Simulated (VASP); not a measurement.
# LiY3 (Pm-3m) in VASP: notebook, part 2 of 2

VASP 6.6.1. Earlier steps stand in the parts before.

## (4) Single point, PBE

This run uses another cell than the first one, of 23.97 Å³/atom.

INCAR

```
SYSTEM = LiY3
PREC = Accurate ; ENCUT = 750
EDIFF = 1E-6 ; ISMEAR = 1
SIGMA = 0.1 ; LREAL = .False.
LASPH = .True. ; NELM = 120
ALGO = Normal ; ISIF = 2
LWAVE = .False. ; LCHARG = .False.
GGA = PE ; NBANDS = 26
GGA_COMPAT = .False.
```

KPOINTS

```
regular mesh
0
Gamma
  5 5 5
  0 0 0
```

POSCAR

```
LiY3
1.0
    4.5771288816      0.0000000000      0.0000000000
    0.0000000000      4.5771288816      0.0000000000
    0.0000000000      0.0000000000      4.5771288816
Li Y
1 3
Direct
    0.0000000000      0.0000000000      0.0000000000
    0.5000000000      0.0000000000      0.0000000000
    0.0000000000      0.0000000000      0.5000000000
    0.0000000000      0.5000000000      0.0000000000
```

Potentials or basis: VASP PAW PBE potentials, release 64 (Li_sv, Y_sv).

The run is started by

```bash
cat potpaw_PBE.64/Li_sv/POTCAR potpaw_PBE.64/Y_sv/POTCAR > POTCAR
mpirun -np 1 vasp_std > vasp.out
```

OUTCAR:

```text
SYSTEM = LiY3
   PREC = Accurate
   ENCUT = 750
   EDIFF = 1E-6
   ISMEAR = 1
   LREAL = .False.
   LASPH = .True.
   NELM = 120
   ISIF = 2
   GGA = PE

 ion  position               nearest neighbor table
   1  0.000  0.000  0.000-   2 2.29   3 2.29   4 2.29   3 2.29   4 2.29   2 2.29
   2  0.500  0.000  0.000-   1 2.29   1 2.29   4 3.24   3 3.24   4 3.24   3 3.24   3 3.24   4 3.24
                             3 3.24   4 3.24
   3  0.000  0.000  0.500-   1 2.29   1 2.29   4 3.24   2 3.24   2 3.24   4 3.24   4 3.24   4 3.24
                             2 3.24   2 3.24
   4  0.000  0.500  0.000-   1 2.29   1 2.29   3 3.24   3 3.24   2 3.24   2 3.24   3 3.24   3 3.24
                             2 3.24   2 3.24

[... 475 lines left out ...]
  -------------------------------------------------------------------------------------
  Total       11.8444879     11.8444879     11.8444879      0.0000000     -0.0000000      0.0000000
  in kB      197.9007524    197.9007524    197.9007524      0.0000000     -0.0000000      0.0000000
  external PRESSURE =     197.9007524 kB  Pullay stress =       0.0000000 kB

 VOLUME and BASIS-vectors are now :
 -----------------------------------------------------------------------------
  energy-cutoff  :      750.00
  volume of cell :       95.89
      direct lattice vectors                 reciprocal lattice vectors
     4.577128882  0.000000000  0.000000000     0.218477571  0.000000000  0.000000000
     0.000000000  4.577128882  0.000000000     0.000000000  0.218477571  0.000000000
     0.000000000  0.000000000  4.577128882     0.000000000  0.000000000  0.218477571

 POSITION                                       TOTAL-FORCE (eV/Angst)
 -----------------------------------------------------------------------------------
      0.00000      0.00000      0.00000         0.000000      0.000000      0.000000
      2.28856      0.00000      0.00000         0.000000      0.000000      0.000000
      0.00000      0.00000      2.28856         0.000000      0.000000      0.000000
      0.00000      2.28856      0.00000         0.000000      0.000000      0.000000
 -----------------------------------------------------------------------------------
    total drift:                               -0.000000      0.000000     -0.000000

  FREE ENERGIE OF THE ION-ELECTRON SYSTEM (eV)
  ---------------------------------------------------
  free  energy   TOTEN  =       -14.2584340835 eV

  energy  without entropy=      -14.2581427239  energy(sigma->0) =      -14.25833696
```

Run time: 43 s. Hardware: 1 thread of Intel Xeon (Emerald Rapids), shared host; peak memory 0.28 GiB.

Results:

```yaml
Free_energy: -14.2584 eV
Pressure: 19.8 GPa
Band_gap_on_the_k_mesh: zero (bands 18 and 19 overlap by 1.86 eV)
```

Levels at points of the mesh, in eV from the Fermi level:
```csv
k point,band 14,band 15,band 16,band 17,band 18,band 19,band 20,band 21,band 22,band 23
"(0.00, 0.00, 0.00)",-4.30,-1.79,-0.95,-0.95,-0.95,-0.78,-0.78,3.12,3.12,3.12
```

Caveat: the cell stands under pressure.

## (5) Single point, PBE

This run uses another cell than the first one, of 17.41 Å³/atom.

INCAR

```
SYSTEM = LiY3
PREC     = Accurate       ! precision mode
ENCUT    = 750            ! plane-wave cutoff, eV
EDIFF    = 1E-6           ! SCF threshold, eV
ISMEAR   = 1              ! smearing method
SIGMA    = 0.1            ! smearing width, eV
LREAL    = .False.        ! projectors in reciprocal space
LASPH    = .True.         ! aspherical terms in the spheres
NELM     = 120            ! most SCF steps
ALGO     = Normal         ! electronic algorithm
ISIF     = 2              ! what is computed and relaxed
LWAVE    = .False.        ! write WAVECAR
LCHARG   = .False.        ! write CHGCAR
GGA      = PE             ! functional
NBANDS   = 26             ! bands
GGA_COMPAT= .False.
```

KPOINTS

```
Automatic mesh
0
Gamma
  5 5 5
  0 0 0
```

POSCAR

```
LiY3
1.0
    4.1142182645      0.0000000000      0.0000000000
    0.0000000000      4.1142182645      0.0000000000
    0.0000000000      0.0000000000      4.1142182645
Li Y
1 3
Direct
    0.0000000000      0.0000000000      0.0000000000
    0.0000000000      0.5000000000      0.5000000000
    0.5000000000      0.0000000000      0.5000000000
    0.5000000000      0.5000000000      0.0000000000
```

Potentials or basis: VASP PAW PBE potentials, release 64 (Li_sv, Y_sv).

The run is started by

```bash
cat potpaw_PBE.64/Li_sv/POTCAR potpaw_PBE.64/Y_sv/POTCAR > POTCAR
mpirun -np 1 vasp_std > vasp.out
```

OUTCAR:

```text
SYSTEM = LiY3
   PREC = Accurate
   ENCUT = 750
   EDIFF = 1E-6
   ISMEAR = 1
   LREAL = .False.
   LASPH = .True.
   NELM = 120
   ISIF = 2
   GGA = PE

 ion  position               nearest neighbor table
   1  0.000  0.000  0.000-   2 2.91   3 2.91   4 2.91   2 2.91   3 2.91   2 2.91   4 2.91   2 2.91
                             3 2.91   4 2.91   3 2.91   4 2.91
   2  0.000  0.500  0.500-   1 2.91   3 2.91   4 2.91   1 2.91   4 2.91   1 2.91   3 2.91   1 2.91
                             3 2.91   4 2.91   4 2.91   3 2.91
   3  0.500  0.000  0.500-   1 2.91   2 2.91   4 2.91   1 2.91   4 2.91   2 2.91   4 2.91   4 2.91
                             1 2.91   2 2.91   1 2.91   2 2.91
   4  0.500  0.500  0.000-   1 2.91   2 2.91   3 2.91   2 2.91   3 2.91   1 2.91   3 2.91   3 2.91
                             1 2.91   2 2.91   2 2.91   1 2.91

  LATTYP: Found a simple cubic cell.
 ALAT       =     4.1142182645

  Lattice vectors:

 A1 = (   4.1142182645,   0.0000000000,   0.0000000000)
 A2 = (   0.0000000000,   4.1142182645,   0.0000000000)
 A3 = (   0.0000000000,   0.0000000000,   4.1142182645)

Analysis of symmetry for initial positions (statically):
=====================================================================
 Subroutine PRICEL returns:
 Original cell was already a primitive cell.

 Routine SETGRP: Setting up the symmetry group for a
 simple cubic supercell.

 Subroutine GETGRP returns: Found 48 space group operations
 (whereof 48 operations were pure point group operations)
 out of a pool of 48 trial point group operations.

The static configuration has the point symmetry O_h .

Analysis of symmetry for dynamics (positions and initial velocities):
=====================================================================
 Subroutine PRICEL returns:
 Original cell was already a primitive cell.

 Routine SETGRP: Setting up the symmetry group for a
 simple cubic supercell.

 Subroutine GETGRP returns: Found 48 space group operations
 (whereof 48 operations were pure point group operations)
 out of a pool of 48 trial point group operations.

The dynamic configuration has the point symmetry O_h .

 Subroutine INISYM returns: Found 48 space group operations
 (whereof 48 operations are pure point group operations),
 and found     1 'primitive' translations

----------------------------------------------------------------------------------------

                                     Primitive cell

  volume of cell :      69.6405

  direct lattice vectors                    reciprocal lattice vectors
     4.114218264  0.000000000  0.000000000     0.243059540  0.000000000  0.000000000
     0.000000000  4.114218264  0.000000000     0.000000000  0.243059540  0.000000000
     0.000000000  0.000000000  4.114218264     0.000000000  0.000000000  0.243059540

  length of vectors
     4.114218264  4.114218264  4.114218264     0.243059540  0.243059540  0.243059540

  position of ions in fractional coordinates (direct lattice)
     0.000000000  0.000000000  0.000000000
     0.000000000  0.500000000  0.500000000
     0.500000000  0.000000000  0.500000000
     0.500000000  0.500000000  0.000000000

  ion indices of the primitive-cell ions
   primitive index   ion index
                 1           1
                 2           2
                 3           3
                 4           4

----------------------------------------------------------------------------------------

 KPOINTS: Automatic mesh
[... 30 lines left out ...]
  0.400000  0.400000  0.000000     12.000000
  0.200000  0.200000  0.200000      8.000000
  0.400000  0.200000  0.200000     24.000000
  0.400000  0.400000  0.200000     24.000000
  0.400000  0.400000  0.400000      8.000000
   k-points           NKPTS =     10   k-points in BZ     NKDIM =     10   number of bands    NBANDS=     26
   number of dos      NEDOS =    301   number of ions     NIONS =      4
   total plane-waves  NPLWV =  64000
   dimension x,y,z NGX =    40 NGY =   40 NGZ =   40
   dimension x,y,z NGXF=    80 NGYF=   80 NGZF=   80
   ions per type =               1   3
   NGX,Y,Z   is equivalent  to a cutoff of  16.16, 16.16, 16.16 a.u.
   NGXF,Y,Z  is equivalent  to a cutoff of  32.33, 32.33, 32.33 a.u.
 SYSTEM =  LiY3
   PREC   = accura    normal or accurate (medium, high low for compatibility)
   ISTART =      0    job   : 0-new  1-cont  2-samecut
   ICHARG =      2    charge: 1-file 2-atom 10-const
   ISPIN  =      1    spin polarized calculation?
   LNONCOLLINEAR =      F non collinear calculations
   LSORBIT =      F    spin-orbit coupling
   LASPH  =      T    aspherical Exc in radial PAW
   ENCUT  =  750.0 eV  55.12 Ry    7.42 a.u.   9.19  9.19  9.19*2*pi/ulx,y,z
   NELM   =    120;   NELMIN=  2; NELMDL= -5     # of ELM steps
   EDIFF  = 0.1E-05   stopping-criterion for ELM
   LREAL  =      F    real-space projection
   EDIFFG = 0.1E-04   stopping-criterion for IOM
   NSW    =      0    number of steps for IOM
   IBRION =     -1    ionic relax: 0-MD 1-quasi-New 2-CG
   NFREE  =      0    steps in history (QN), initial steepest desc. (CG)
   ISIF   =      2    stress and relaxation
   ISYM   =      2    0-nonsym 1-usesym 2-fastsym
   POTIM  = 0.5000    time-step for ionic-motion
   TEBEG  =    0.0;   TEEND  =   0.0 temperature during run
   PSTRESS=    0.0 pullay stress
   NELECT =      36.0000    total number of electrons
   NUPDOWN=      -1.0000    fix difference up-down
   EMIN   =  10.00;   EMAX   =-10.00  energy-range for DOS
   EFERMI =   0.00;   METHOD = LEGACY
   ISMEAR =     1;   SIGMA  =   0.10  broadening in eV -4-tet -1-fermi 0-gaus
   EFERMI_NEDOS =   21; number of points for ismear=-14 and -15
   IALGO  =     38    algorithm
   IMIX   =      4    mixing-type and parameters
     AMIX     =   0.40;   BMIX     =  1.00
     AMIX_MAG =   1.60;   BMIX_MAG =  1.00
  volume/ion in A,a.u.               =      17.41       117.49
  Fermi-wavevector in a.u.,A,eV,Ry     =   1.313878  2.482869 23.487399  1.726275
  Thomas-Fermi vector in A             =   2.444170
   LORBIT       =      0    0 simple, 1 ext, 2 COOP (PROOUT), +10 PAW based schemes
   GGA     = PE    functional components
   LHFCALC =     F    Hartree Fock is set to
   AEXX    =    0.0000 exact exchange contribution
   IVDW    =     0    specifies the selected vdW correction
   LEPSILON=     F    determine dielectric tensor
   LRPA    =     F    only Hartree local field effects (RPA)
 non-spin polarized calculation
 Methfessel and Paxton  Order N= 1 SIGMA  =   0.10
  energy-cutoff  :      750.00
  volume of cell :       69.64
 maximum number of plane-waves:      3271
 NGX is ok and might be reduce to    40

 number of electron      35.9999995 magnetization

 Free energy of the ion-electron system (eV)
  ---------------------------------------------------
  ext. energy  EPLUGINS =         0.00000000
  ---------------------------------------------------
  free energy    TOTEN  =       -16.32010869 eV

  energy without entropy =      -16.31488342  energy(sigma->0) =      -16.31836693

 E-fermi :   5.3468     XC(G=0): -11.2055

 val. band max:        5.2018089156   @ k =   0.4000   0.0000   0.0000
 cond. band min:       5.3558453105   @ k =   0.2000   0.2000   0.2000
 fundamental gap:      0.1540363949
 Fermi energy:         5.3468003768

 k-point     1 :       0.0000    0.0000    0.0000
  band No.  band energies     occupation
      1     -39.3584      2.00000
      2     -36.6951      2.00000
      3     -35.9803      2.00000
      4     -35.9803      2.00000
      5     -17.6316      2.00000
      6     -17.6316      2.00000
[... 279 lines left out ...]
     25       9.7172      0.00000
     26       9.7172      0.00000

------------------------ aborting loop because EDIFF is reached ----------------------------------------

  FORCE on cell =-STRESS in cart. coord.  units (eV):
  Direction    XX          YY          ZZ          XY          YZ          ZX
  --------------------------------------------------------------------------------------
  -------------------------------------------------------------------------------------
  Total       17.2728661     17.2728661     17.2728661     -0.0000000      0.0000000     -0.0000000
  in kB      397.3864046    397.3864046    397.3864046     -0.0000000      0.0000000     -0.0000000
  external PRESSURE =     397.3864046 kB  Pullay stress =       0.0000000 kB

 VOLUME and BASIS-vectors are now :
 -----------------------------------------------------------------------------
  energy-cutoff  :      750.00
  volume of cell :       69.64
      direct lattice vectors                 reciprocal lattice vectors
     4.114218264  0.000000000  0.000000000     0.243059540  0.000000000  0.000000000
     0.000000000  4.114218264  0.000000000     0.000000000  0.243059540  0.000000000
     0.000000000  0.000000000  4.114218264     0.000000000  0.000000000  0.243059540

 POSITION                                       TOTAL-FORCE (eV/Angst)
 -----------------------------------------------------------------------------------
      0.00000      0.00000      0.00000         0.000000      0.000000      0.000000
      0.00000      2.05711      2.05711         0.000000      0.000000      0.000000
      2.05711      0.00000      2.05711         0.000000      0.000000      0.000000
      2.05711      2.05711      0.00000         0.000000      0.000000      0.000000
 -----------------------------------------------------------------------------------
    total drift:                               -0.000000     -0.000000     -0.000000

  FREE ENERGIE OF THE ION-ELECTRON SYSTEM (eV)
  ---------------------------------------------------
  free  energy   TOTEN  =       -16.3201086905 eV

  energy  without entropy=      -16.3148834174  energy(sigma->0) =      -16.31836693
```

Run time: 38 s. Hardware: 1 thread of Intel Xeon 8481C, shared host; peak memory 0.27 GiB.

Results:

```yaml
Free_energy: -16.3201 eV
Pressure: 39.7 GPa
Band_gap_on_the_k_mesh: zero (bands 18 and 19 overlap by 2.19 eV)
```

Levels at points of the mesh, in eV from the Fermi level:
| k point | band 14 | band 15 | band 16 | band 17 | band 18 | band 19 | band 20 | band 21 | band 22 | band 23 |
| --- | --- | --- | --- | --- | --- | --- | --- | --- | --- | --- |
| (0.00, 0.00, 0.00) | -4.56 | -3.91 | -1.43 | -1.43 | -1.25 | -1.25 | -1.25 | 4.05 | 4.05 | 4.05 |

Caveat: the cell stands under pressure.

## (6) Single point, PBE

This run uses another cell than the first one, of 15.43 Å³/atom.

INCAR

```
PREC = Accurate
ENCUT = 750
EDIFF = 1E-6
ISMEAR = 1
SIGMA = 0.1
LREAL = False
LASPH = True
NELM = 120
ALGO = Normal
ISIF = 2
LWAVE = False
LCHARG = False
GGA = PE
NBANDS = 26
GGA_COMPAT = False
```

KPOINTS

```
regular mesh
0
Gamma
  5 5 5
```

POSCAR

```
LiY3
1.0
    3.9519348171      0.0000000000      0.0000000000
    0.0000000000      3.9519348171      0.0000000000
    0.0000000000      0.0000000000      3.9519348171
Li Y
1 3
Direct
    0.0000000000      0.0000000000      0.0000000000
    0.0000000000      0.5000000000      0.5000000000
    0.5000000000      0.0000000000      0.5000000000
    0.5000000000      0.5000000000      0.0000000000
```

Potentials or basis: VASP PAW PBE potentials, release 64 (Li_sv, Y_sv).

The run is started by

```bash
cat potpaw_PBE.64/Li_sv/POTCAR potpaw_PBE.64/Y_sv/POTCAR > POTCAR
mpirun -np 1 vasp_std > vasp.out
```

Run time: 27 s. Hardware: 1 thread of Intel Xeon 8481C, shared host; peak memory 0.22 GiB.

The run converged. Its results:

- Free energy: -13.9023 eV
- Pressure: 59.4 GPa
- Band gap on the k mesh: zero (bands 18 and 19 overlap by 2.71 eV)

Levels at points of the mesh, in eV from the Fermi level:
| k point | band 14 | band 15 | band 16 | band 17 | band 18 | band 19 | band 20 | band 21 | band 22 | band 23 |
| --- | --- | --- | --- | --- | --- | --- | --- | --- | --- | --- |
| (0.00, 0.00, 0.00) | -4.51 | -4.22 | -1.61 | -1.61 | -1.54 | -1.54 | -1.54 | 4.68 | 4.68 | 4.68 |

Caveat: the cell stands under pressure.

## (7) Single point, PBE

This run uses another cell than the first one, of 19.61 Å³/atom.

INCAR

```
PREC = Accurate ; ENCUT = 750
EDIFF = 1E-6 ; ISMEAR = 1
SIGMA = 0.1 ; LREAL = F
LASPH = T ; NELM = 120
ALGO = Normal ; ISIF = 2
LWAVE = F ; LCHARG = T
GGA = PE ; LELF = T
LVHAR = T ; NBANDS = 26
GGA_COMPAT = F
```

KPOINTS is that of step 6.

POSCAR

```
LiY3
1.0
    4.2803869573      0.0000000000      0.0000000000
    0.0000000000      4.2803869573      0.0000000000
    0.0000000000      0.0000000000      4.2803869573
Li Y
1 3
Direct
    0.0000000000      0.0000000000      0.0000000000
    0.5000000000      0.0000000000      0.0000000000
    0.0000000000      0.0000000000      0.5000000000
    0.0000000000      0.5000000000      0.0000000000
```

The run is started by

```bash
cat potpaw_PBE.64/Li_sv/POTCAR potpaw_PBE.64/Y_sv/POTCAR > POTCAR
mpirun -np 1 vasp_std > vasp.out
```

Run time: 57 s. Hardware: 1 thread of Intel Xeon 8481C, shared host; peak memory 0.26 GiB.

Results (log left out):

```yaml
Free_energy: -11.1328 eV
Pressure: 39.7 GPa
Band_gap_on_the_k_mesh: zero (bands 18 and 19 overlap by 2.40 eV)
```

Levels at points of the mesh, in eV from the Fermi level:
```csv
k point,band 16,band 17,band 18,band 19,band 20,band 21
"(0.00, 0.00, 0.00)",-1.40,-1.40,-1.40,-1.08,-1.08,4.42
```

Caveat: the cell stands under pressure.

## (8) The runs side by side

| cell | gap on the mesh (eV) | pressure (GPa) |
| --- | --- | --- |
| a = 4.363 Å, 4 atoms, atomic positions A | none | 19.7 |
| a = 4.083 Å, 4 atoms, atomic positions B | none | 60.2 |
| a = 4.577 Å, 4 atoms, atomic positions B | none | 19.8 |
| a = 4.114 Å, 4 atoms, atomic positions A | none | 39.7 |
| a = 3.952 Å, 4 atoms, atomic positions A | none | 59.4 |
| a = 4.280 Å, 4 atoms, atomic positions B | none | 39.7 |

Alike in all rows: task single point; level PBE; potentials or basis VASP PAW PBE potentials, release 64 (Li_sv, Y_sv); no spin polarisation; k mesh 5 × 5 × 5; cutoff (eV) 750; smearing methfessel-paxton 0.1 eV.

Caveats: the cell stands under pressure.

Total energies depend on the potentials used, so only differences within one code and one set of settings carry meaning.

The gap in the log of VASP goes by the Fermi energy; the results here count the filled bands.